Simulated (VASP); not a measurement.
# HfN (rocksalt type) (Fm-3m) in VASP: single point with r2SCAN

Aim: the single point of HfN (rocksalt type) with r2SCAN.

Everything below comes from runs of VASP 6.6.1. Logs are shortened: lines on timing, memory, paths and dates and some standing lists are left out, and cuts for length are marked.

### 1 The cell of the first run

Symmetry: Fm-3m, No. 225, cubic system. Conventional cell: a = 4.433 Å, b = 4.433 Å, c = 4.433 Å, α = 90.00°, β = 90.00°, γ = 90.00°. Hf (site symmetry m-3m) has 6 N at 2.22 Å within 2.9 Å. Within 2.9 Å of N (site symmetry m-3m) lie 6 Hf at 2.22 Å.

### 2 Single point, r2SCAN (10.89 Å³/atom)

POSCAR reads:

```
HfN
1.0
    0.0000000000      2.2165587041      2.2165587041
    2.2165587041      0.0000000000      2.2165587041
    2.2165587041      2.2165587041      0.0000000000
Hf N
1 1
Direct
    0.0000000000      0.0000000000      0.0000000000
    0.5000000000      0.5000000000      0.5000000000
```

INCAR.step1 reads:

```
  PREC = Accurate
  ENCUT = 660
  ISMEAR = -1
  SIGMA = 0.1
  LREAL = False
  LASPH = True
  NELM = 120
  NBANDS = 14
  GGA = PE
  ALGO = Normal
  EDIFF = 1E-5
  LWAVE = True
  LCHARG = False
  GGA_COMPAT = False
```

INCAR.step2 reads:

```
  PREC = Accurate
  ENCUT = 660
  EDIFF = 1E-6
  ISMEAR = -1
  SIGMA = 0.1
  LREAL = False
  LASPH = True
  NELM = 120
  ALGO = Normal
  ISIF = 2
  LWAVE = False
  LCHARG = False
  METAGGA = R2SCAN
  LMIXTAU = True
  NBANDS = 14
  ISTART = 1
  GGA_COMPAT = False
```

KPOINTS reads:

```
Automatic mesh
0
Gamma
  15 15 15
```

Potentials or basis: VASP PAW PBE potentials, release 64 (Hf_pv, N).

Started as:

```bash
cat potpaw_PBE.64/Hf_pv/POTCAR potpaw_PBE.64/N/POTCAR > POTCAR
cp INCAR.step1 INCAR
mpirun -np 1 vasp_std > vasp.out
cp INCAR.step2 INCAR
mpirun -np 1 vasp_std > vasp.out
```

OUTCAR:

```text
PREC = Accurate
   ENCUT = 660
   EDIFF = 1E-6
   ISMEAR = -1
   LREAL = False
   LASPH = True
   NELM = 120
   ISIF = 2
   METAGGA = R2SCAN
   ISTART = 1

 ion  position               nearest neighbor table
   1  0.000  0.000  0.000-   2 2.22   2 2.22   2 2.22   2 2.22   2 2.22   2 2.22
   2  0.500  0.500  0.500-   1 2.22   1 2.22   1 2.22   1 2.22   1 2.22   1 2.22

  LATTYP: Found a face centered cubic cell.
 ALAT       =     4.4331174082

  Lattice vectors:

 A1 = (   0.0000000000,   2.2165587041,   2.2165587041)
 A2 = (   2.2165587041,   0.0000000000,   2.2165587041)
 A3 = (   2.2165587041,   2.2165587041,   0.0000000000)

Analysis of symmetry for initial positions (statically):
=====================================================================
 Subroutine PRICEL returns:
 Original cell was already a primitive cell.

 Routine SETGRP: Setting up the symmetry group for a
 face centered cubic supercell.

 Subroutine GETGRP returns: Found 48 space group operations
 (whereof 48 operations were pure point group operations)
 out of a pool of 48 trial point group operations.

The static configuration has the point symmetry O_h .

Analysis of symmetry for dynamics (positions and initial velocities):
=====================================================================
 Subroutine PRICEL returns:
 Original cell was already a primitive cell.

 Routine SETGRP: Setting up the symmetry group for a
 face centered cubic supercell.

 Subroutine GETGRP returns: Found 48 space group operations
 (whereof 48 operations were pure point group operations)
 out of a pool of 48 trial point group operations.

The dynamic configuration has the point symmetry O_h .

 Subroutine INISYM returns: Found 48 space group operations
 (whereof 48 operations are pure point group operations),
 and found     1 'primitive' translations

----------------------------------------------------------------------------------------

                                     Primitive cell

  volume of cell :      21.7805

  direct lattice vectors                    reciprocal lattice vectors
     0.000000000  2.216558704  2.216558704    -0.225574896  0.225574896  0.225574896
     2.216558704  0.000000000  2.216558704     0.225574896 -0.225574896  0.225574896
     2.216558704  2.216558704  0.000000000     0.225574896  0.225574896 -0.225574896

  length of vectors
     3.134687381  3.134687381  3.134687381     0.390707181  0.390707181  0.390707181

  position of ions in fractional coordinates (direct lattice)
     0.000000000  0.000000000  0.000000000
     0.500000000  0.500000000  0.500000000

  ion indices of the primitive-cell ions
   primitive index   ion index
                 1           1
                 2           2

----------------------------------------------------------------------------------------

 KPOINTS: Automatic mesh

Automatic generation of k-mesh.
 Grid dimensions read from file:
 generate k-points for:   15   15   15

 Generating k-lattice:

  Cartesian coordinates                     Fractional coordinates (reciprocal lattice)
    -0.015038326  0.015038326  0.015038326     0.066666667  0.000000000  0.000000000
     0.015038326 -0.015038326  0.015038326     0.000000000  0.066666667  0.000000000
     0.015038326  0.015038326 -0.015038326     0.000000000  0.000000000  0.066666667

  Length of vectors
     0.026047145  0.026047145  0.026047145

  Shift w.r.t. Gamma in fractional coordinates (k-lattice)
     0.000000000  0.000000000  0.000000000

 Subroutine IBZKPT returns following result:
 ===========================================

 Found    120 irreducible k-points:

 Following reciprocal coordinates:
            Coordinates               Weight
  0.000000  0.000000  0.000000      1.000000
  0.066667  0.000000  0.000000      8.000000
  0.133333  0.000000  0.000000      8.000000
  0.200000  0.000000  0.000000      8.000000
  0.266667  0.000000  0.000000      8.000000
  0.333333  0.000000  0.000000      8.000000
[... 16 lines left out ...]
  0.133333  0.133333  0.000000      6.000000
  0.200000  0.133333  0.000000     24.000000
 [... further k-points ...]
   k-points           NKPTS =    120   k-points in BZ     NKDIM =    120   number of bands    NBANDS=     14
   number of dos      NEDOS =    301   number of ions     NIONS =      2
   total plane-waves  NPLWV =  21952
   dimension x,y,z NGX =    28 NGY =   28 NGZ =   28
   dimension x,y,z NGXF=    56 NGYF=   56 NGZF=   56
   ions per type =               1   1
   NGX,Y,Z   is equivalent  to a cutoff of  14.85, 14.85, 14.85 a.u.
   NGXF,Y,Z  is equivalent  to a cutoff of  29.70, 29.70, 29.70 a.u.
 SYSTEM =  unknown system
   PREC   = accura    normal or accurate (medium, high low for compatibility)
   ISTART =      1    job   : 0-new  1-cont  2-samecut
   ICHARG =      0    charge: 1-file 2-atom 10-const
   ISPIN  =      1    spin polarized calculation?
   LNONCOLLINEAR =      F non collinear calculations
   LSORBIT =      F    spin-orbit coupling
   LASPH  =      T    aspherical Exc in radial PAW
   ENCUT  =  660.0 eV  48.51 Ry    6.96 a.u.   6.57  6.57  6.57*2*pi/ulx,y,z
   NELM   =    120;   NELMIN=  2; NELMDL=  0     # of ELM steps
   EDIFF  = 0.1E-05   stopping-criterion for ELM
   LREAL  =      F    real-space projection
   EDIFFG = 0.1E-04   stopping-criterion for IOM
   NSW    =      0    number of steps for IOM
   IBRION =     -1    ionic relax: 0-MD 1-quasi-New 2-CG
   NFREE  =      0    steps in history (QN), initial steepest desc. (CG)
   ISIF   =      2    stress and relaxation
   ISYM   =      2    0-nonsym 1-usesym 2-fastsym
   POTIM  = 0.5000    time-step for ionic-motion
   TEBEG  =    0.0;   TEEND  =   0.0 temperature during run
   PSTRESS=    0.0 pullay stress
   NELECT =      15.0000    total number of electrons
   NUPDOWN=      -1.0000    fix difference up-down
   EMIN   =  10.00;   EMAX   =-10.00  energy-range for DOS
   EFERMI =   0.00;   METHOD = LEGACY
   ISMEAR =    -1;   SIGMA  =   0.10  broadening in eV -4-tet -1-fermi 0-gaus
   EFERMI_NEDOS =   21; number of points for ismear=-14 and -15
   IALGO  =     38    algorithm
   IMIX   =      4    mixing-type and parameters
     AMIX     =   0.40;   BMIX     =  1.00
     AMIX_MAG =   1.60;   BMIX_MAG =  1.00
  volume/ion in A,a.u.               =      10.89        73.49
  Fermi-wavevector in a.u.,A,eV,Ry     =   1.445715  2.732005 28.437425  2.090092
  Thomas-Fermi vector in A             =   2.563865
   LORBIT       =      0    0 simple, 1 ext, 2 COOP (PROOUT), +10 PAW based schemes
   METAGGA = R2SCAN    functional components
   LHFCALC =     F    Hartree Fock is set to
   AEXX    =    0.0000 exact exchange contribution
   IVDW    =     0    specifies the selected vdW correction
   LEPSILON=     F    determine dielectric tensor
   LRPA    =     F    only Hartree local field effects (RPA)
 non-spin polarized calculation
  energy-cutoff  :      660.00
  volume of cell :       21.78
 maximum number of plane-waves:       872
   NGX = 13   NGY = 13   NGZ = 13

 number of electron      14.9999999 magnetization

 Free energy of the ion-electron system (eV)
  ---------------------------------------------------
  ext. energy  EPLUGINS =         0.00000000
  ---------------------------------------------------
  free energy    TOTEN  =       -58.18418932 eV

  energy without entropy =      -58.16597658  energy(sigma->0) =      -58.17508295

 E-fermi :   9.0473     XC(G=0): -13.9004

 val. band max:        8.9924234509   @ k =  -0.3333   0.4667   0.2000
 cond. band min:       9.0524412359   @ k =   0.1333   0.0000   0.0000
 fundamental gap:      0.0600177850
 Fermi energy:         9.0473047910

 k-point     1 :       0.0000    0.0000    0.0000
  band No.  band energies     occupation
      1     -23.2573      2.00000
      2     -23.2573      2.00000
      3     -23.2573      2.00000
      4     -10.0005      2.00000
      5       5.5468      2.00000
      6       5.5468      2.00000
      7       5.5468      2.00000
      8       8.6748      1.95289
      9       8.6748      1.95289
     10       8.6748      1.95289
     11      11.1964      0.00000
     12      11.1964      0.00000
     13      11.6932      0.00000
     14      19.2438      0.00000

 k-point     2 :       0.0667    0.0000    0.0000
  band No.  band energies     occupation
      1     -23.3157      2.00000
      2     -23.2616      2.00000
      3     -23.2616      2.00000
      4      -9.8834      2.00000
      5       5.0896      2.00000
      6       5.2612      2.00000
      7       5.2612      2.00000
      8       8.8075      1.83328
      9       8.8397      1.77715
     10       8.8397      1.77715
     11      11.5754      0.00000
     12      11.5754      0.00000
     13      12.0179      0.00000
     14      19.6250      0.00000

 k-point     3 :       0.1333    0.0000    0.0000
  band No.  band energies     occupation
      1     -23.4767      2.00000
      2     -23.2737      2.00000
      3     -23.2737      2.00000
      4      -9.5503      2.00000
      5       4.0573      2.00000
      6       4.6101      2.00000
      7       4.6101      2.00000
      8       9.0524      0.97432
      9       9.2734      0.18875
     10       9.2734      0.18875
     11      12.5522      0.00000
     12      12.5522      0.00000
     13      12.8463      0.00000
     14      20.3185      0.00000

 k-point     4 :       0.2000    0.0000    0.0000
  band No.  band energies     occupation
      1     -23.7043      2.00000
      2     -23.2914      2.00000
      3     -23.2914      2.00000
      4      -9.0512      2.00000
      5       2.8570      2.00000
      6       3.8764      2.00000
      7       3.8764      2.00000
      8       9.3720      0.07486
      9       9.9177      0.00033
     10       9.9177      0.00033
     11      13.8535      0.00000
     12      13.8535      0.00000
     13      13.8753      0.00000
     14      20.3185      0.00000

 k-point     5 :       0.2667    0.0000    0.0000
  band No.  band energies     occupation
      1     -23.9531      2.00000
      2     -23.3115      2.00000
      3     -23.3115      2.00000
      4      -8.4557      2.00000
      5       1.6865      2.00000
      6       3.2079      2.00000
      7       3.2079      2.00000
      8       9.8558      0.00062
      9      10.7328      0.00000
     10      10.7328      0.00000
     11      14.7995      0.00000
[... 276 lines left out ...]
 k-point    22 :      -0.0667    0.0667    0.0000
  band No.  band energies     occupation
      1     -23.3955      2.00000
      2     -23.2906      2.00000
      3     -23.2588      2.00000
      4      -9.6974      2.00000
      5       4.3850      2.00000
      6       4.7428      2.00000
      7       5.1429      2.00000
      8       8.8578      1.73861
      9       8.8908      1.65407
     10       9.4308      0.04231
     11      11.5196      0.00000
     12      12.4743      0.00000
     13      12.6921      0.00000
     14      20.2248      0.00000

 k-point    23 :       0.1333    0.1333    0.0000
  band No.  band energies     occupation
      1     -23.4631      2.00000
      2     -23.3199      2.00000
      3     -23.3199      2.00000
      4      -9.4507      2.00000
      5       3.1784      2.00000
      6       5.0166      2.00000
      7       5.0166      2.00000
      8       7.7560      2.00000
      9      10.1906      0.00002
     10      10.1906      0.00002
     11      11.5145      0.00000
     12      11.9599      0.00000
     13      14.7286      0.00000
     14      20.3185      0.00000

 k-point    24 :       0.2000    0.1333    0.0000
  band No.  band energies     occupation
      1     -23.6076      2.00000
      2     -23.3499      2.00000
      3     -23.3376      2.00000
      4      -9.1417      2.00000
      5       2.4603      2.00000
      6       4.5701      2.00000
      7       4.6931      2.00000
      8       7.6390      2.00000
      9      10.7903      0.00000
     10      10.8175      0.00000
     11      12.0578      0.00000
     12      12.4911      0.00000
     13      15.9234      0.00000
     14      20.3185      0.00000

 [... further k-points ...]

------------------------ aborting loop because EDIFF is reached ----------------------------------------

  FORCE on cell =-STRESS in cart. coord.  units (eV):
  Direction    XX          YY          ZZ          XY          YZ          ZX
  --------------------------------------------------------------------------------------
  -------------------------------------------------------------------------------------
  Total        2.3335952      2.3335952      2.3335952      0.0000000      0.0000000     -0.0000000
  in kB      171.6597168    171.6597168    171.6597168      0.0000000      0.0000000     -0.0000000
  external PRESSURE =     171.6597168 kB  Pullay stress =       0.0000000 kB

 VOLUME and BASIS-vectors are now :
 -----------------------------------------------------------------------------
  energy-cutoff  :      660.00
  volume of cell :       21.78
      direct lattice vectors                 reciprocal lattice vectors
     0.000000000  2.216558704  2.216558704    -0.225574896  0.225574896  0.225574896
     2.216558704  0.000000000  2.216558704     0.225574896 -0.225574896  0.225574896
     2.216558704  2.216558704  0.000000000     0.225574896  0.225574896 -0.225574896

 POSITION                                       TOTAL-FORCE (eV/Angst)
 -----------------------------------------------------------------------------------
      0.00000      0.00000      0.00000         0.000000      0.000000      0.000000
      2.21656      2.21656      2.21656        -0.000000     -0.000000     -0.000000
 -----------------------------------------------------------------------------------
    total drift:                                0.000000      0.000000      0.000000

  FREE ENERGIE OF THE ION-ELECTRON SYSTEM (eV)
  ---------------------------------------------------
  free  energy   TOTEN  =       -58.1841893218 eV

  energy  without entropy=      -58.1659765828  energy(sigma->0) =      -58.17508295
```

Wall time 4.9 min (1 thread of Intel Xeon 8481C, shared host); peak memory 0.21 GiB.

What came out:

* Free energy: -58.1842 eV
* Pressure: 17.2 GPa
* Band gap on the k mesh: zero (an odd number of electrons rules out a gap without spin polarisation)

Caveat: the cell stands under pressure; the PAW data sets were made with another functional, which shifts forces and pressure a little; spin-orbit coupling is left out, which moves the levels of the heavy elements; an odd number of electrons without spin polarisation forces a metal; a magnetic or distorted state may lie lower.

The gap in the log of VASP goes by the Fermi energy; the results here count the filled bands.